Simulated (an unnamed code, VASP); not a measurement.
One calculation of P, two programs

File POSCAR:

```
P
1.0
    3.4479141060      0.0000000000      0.0000000000
    0.0000000000     36.5998825395      0.0000000000
    0.0000000000      0.0000000000      4.8636889455
P
4
Direct
    0.0000000000      0.9702614300      0.5921507200
    0.0000000000      0.0297385700      0.4078492800
    0.5000000000      0.0297385700      0.0921507200
    0.5000000000      0.9702614300      0.9078492800
```

File INCAR.step1:

```
SYSTEM = P
PREC = Accurate
ENCUT = 520
ISMEAR = 0
SIGMA = 0.05
LREAL = .FALSE.
LASPH = .TRUE.
NELM = 100
NBANDS = 18
GGA = PE
ALGO = Normal
EDIFF = 1E-4
LWAVE = .TRUE.
LCHARG = .FALSE.
```

The input INCAR.step2:

```
SYSTEM = P
PREC = Accurate
ENCUT = 520
EDIFF = 1E-6
ISMEAR = 0
SIGMA = 0.05
LREAL = .FALSE.
LASPH = .TRUE.
NELM = 100
ALGO = Normal
ISIF = 2
LWAVE = .FALSE.
LCHARG = .TRUE.
METAGGA = R2SCAN
LMIXTAU = .TRUE.
LELF = .TRUE.
LVHAR = .TRUE.
NBANDS = 18
ISTART = 1
```

File KPOINTS:

```
regular mesh
0
G
  8 1 6
  0 0 0
```

Input for the unnamed code:

```yaml
crystal:
  lattice:
    - [3.447914106, 0.0, 0.0]
    - [0.0, 36.5998825395, 0.0]
    - [0.0, 0.0, 4.8636889455]
  atoms:
    - { symbol: P, position: [0.0, 0.97026143, 0.59215072] }
    - { symbol: P, position: [0.0, 0.02973857, 0.40784928] }
    - { symbol: P, position: [0.5, 0.02973857, 0.09215072] }
    - { symbol: P, position: [0.5, 0.97026143, 0.90784928] }
basis:
  ecutwfc: 500
kpoints:
  mp_grid: { grid: [8, 1, 6] }
hamiltonian:
  xc: r2scan
scf:
  occupations: { method: gaussian, width: 0.05 }
output:
  forces: true
  stress: true
  eigenvalues: true
  write_density: true
  write_potential: true
  elf: true
  volumetric_format: npy
```

Change from the starting cell: strain +0.050 along x and y, +0.050 along z, atoms carried along.

Alike in both runs: task single point; functional r2SCAN; k mesh 8 × 1 × 6; occupations gaussian, width 0.05 eV; no spin polarisation.

|  | VASP | unnamed code |
| --- | --- | --- |
| version | VASP 6.6.1 | unnamed code |
| potentials or method | VASP PAW PBE potentials, release 64 (P) | scalar-relativistic, plane waves, PAW |
| plane-wave cutoff (eV) | 520 | 500 |
| valence electrons in the cell | 20 | 20 |

|  | VASP | unnamed code | unnamed code less VASP |
| --- | --- | --- | --- |
| gap on the k mesh at the Fermi level (eV) | 1.23 | 1.21 | -0.023 |
| least direct gap on the mesh (eV) | 1.23 | 1.21 | -0.023 |
| rms of the force components (eV/Å) | 0.579 | 0.543 | -0.0358 |

VASP's potentials were made for PBE, not for r2SCAN. Atom by atom the forces differ by 0.038 eV/Å (rms over components). The unnamed code's warnings: xc potential rough in thin density.

Run times:

|  | unnamed code | VASP |
| --- | --- | --- |
| wall time | 91 s | not given |
| run on | 1 thread | 1 core |
| processor | Intel Xeon at 2.5 GHz (Skylake/Cascade Lake) | Intel Xeon 6975P-C (Granite Rapids) |
| launch command | `dft run input.yaml --threads 1 --pin off --max-ram 2560MiB --backend cpu --events-out ev --progress --plain --runs-dir out` | `mpirun -np 1 vasp_std > vasp.out` |

Each run was timed once on a host shared with other jobs, which can slow it. A time includes anything else that the run computed. The unnamed code was a development build. These times show the scale of the cost.
